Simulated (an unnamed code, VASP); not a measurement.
**Two plane-wave programs on Ge**

Contents of INCAR:

```
SYSTEM = Ge
PREC = Accurate
ENCUT = 410
EDIFF = 1E-8
ISMEAR = -1
SIGMA = 0.05
LREAL = .FALSE.
LASPH = .TRUE.
NELM = 120
ALGO = Normal
ISIF = 2
LWAVE = .FALSE.
LCHARG = .FALSE.
GGA = PE
LEFG = .TRUE.
NBANDS = 21
GGA_COMPAT = .FALSE.
```

Contents of KPOINTS:

```
regular mesh
0
G
  10 10 10
  0 0 0
```

File POSCAR:

```
Ge
1.0
    0.0000000000      2.8287700000      2.8004823000
    2.8287700000      0.0000000000      2.8004823000
    2.8287700000      2.8287700000      0.0000000000
Ge
2
Direct
    0.5000000000      0.5000000000      0.5000000000
    0.7500000000      0.7500000000      0.7500000000
```

Input for the unnamed code:

```yaml
crystal:
  lattice:
    - [0.0, 2.82877, 2.8004823]
    - [2.82877, 0.0, 2.8004823]
    - [2.82877, 2.82877, 0.0]
  atoms:
    - { symbol: Ge, position: [0.5, 0.5, 0.5] }
    - { symbol: Ge, position: [0.75, 0.75, 0.75] }
kpoints:
  mp_grid: { grid: [10, 10, 10] }
scf:
  occupations: { method: fermi_dirac, width: 0.05 }
hamiltonian:
  xc: pbe
  pseudopotentials: { kind: paw }
output:
  forces: true
  stress: true
  eigenvalues: true
  efg: { contact_densities: true }
```

Change from the starting cell: zz strain of -1 %, PAW files.

Alike in both runs: task electric field gradients; functional PBE; k mesh 10 × 10 × 10; occupations fermi-dirac, width 0.05 eV; no spin polarisation.

|  | VASP | unnamed code |
| --- | --- | --- |
| version | VASP 6.6.1 | unnamed code |
| potentials or method | VASP PAW PBE potentials, release 64 (Ge_d) | PAW with the unnamed code's default frozen-core files, scalar-relativistic |
| plane-wave cutoff (eV) | 410 | 420 |
| valence electrons in the cell | 28 | 28 |

```csv
,VASP,unnamed code,unnamed code less VASP
size of Vzz on the site where it differs most (V/Å²),0.4,0.5,+0.17
```

Cost of the runs:

|  | unnamed code | VASP |
| --- | --- | --- |
| wall time | 4.8 s | not given |
| run on | 1 thread | 1 core |
| processor | Arm Neoverse V2 | Intel Xeon 8259CL |
| launch command | `dft run input.yaml --threads 1 --pin off --max-ram 3072MiB --backend cpu --events-out ev --progress --plain --runs-dir out` | `mpirun -np 1 vasp_std > vasp.out` |

Each time is that of a single run on a host shared with other jobs, which can slow it. A run may also have computed things that aren't shown. The unnamed code was a development build. These times show the scale of the cost.
